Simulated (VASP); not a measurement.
Input of a VASP 6.6.1 run:

File INCAR:

```
SYSTEM = Mg
  ALGO = Normal
  DIPOL = 0.5 0.5 0.294
  EDIFF = 1E-6
  ENCUT = 520
  GGA = PE
  IDIPOL = 3
  ISIF = 2
  ISMEAR = 0
  LASPH = .True.
  LCHARG = .False.
  LDIPOL = .True.
  LREAL = .False.
  LWAVE = .False.
  NBANDS = 10
  NELM = 60
  PREC = Accurate
  SIGMA = 0.1
```

The input KPOINTS:

```
k-points
0
Gamma
  12 12 1
  0 0 0
```

POSCAR

```
Mg
1.0
    5.9853067718      0.0000000000      0.0000000000
   -2.9926533859      5.1834277138      0.0000000000
    0.0000000000      0.0000000000     23.8000000000
Mg
3
Direct
    0.5000000000      0.0000000000      0.2941176471
    0.0000000000      0.5000000000      0.2941176471
    0.5000000000      0.5000000000      0.2941176471
```

Potentials or basis: VASP PAW PBE potentials, release 64 (Mg).

The run is started by

```sh
$ cat potpaw_PBE.64/Mg/POTCAR > POTCAR
$ mpirun -np 1 vasp_std > vasp.out
```

**Question.** Predict the band gap on the k mesh.

**Answer.** Zero (bands 3 and 4 overlap by 0.07 eV).

Cost: the PBE single point behind this (3 atoms in its input) took 1.7 min on one MPI rank of Intel Xeon 6975P-C (Granite Rapids). The host was shared with other jobs, which can slow a run.
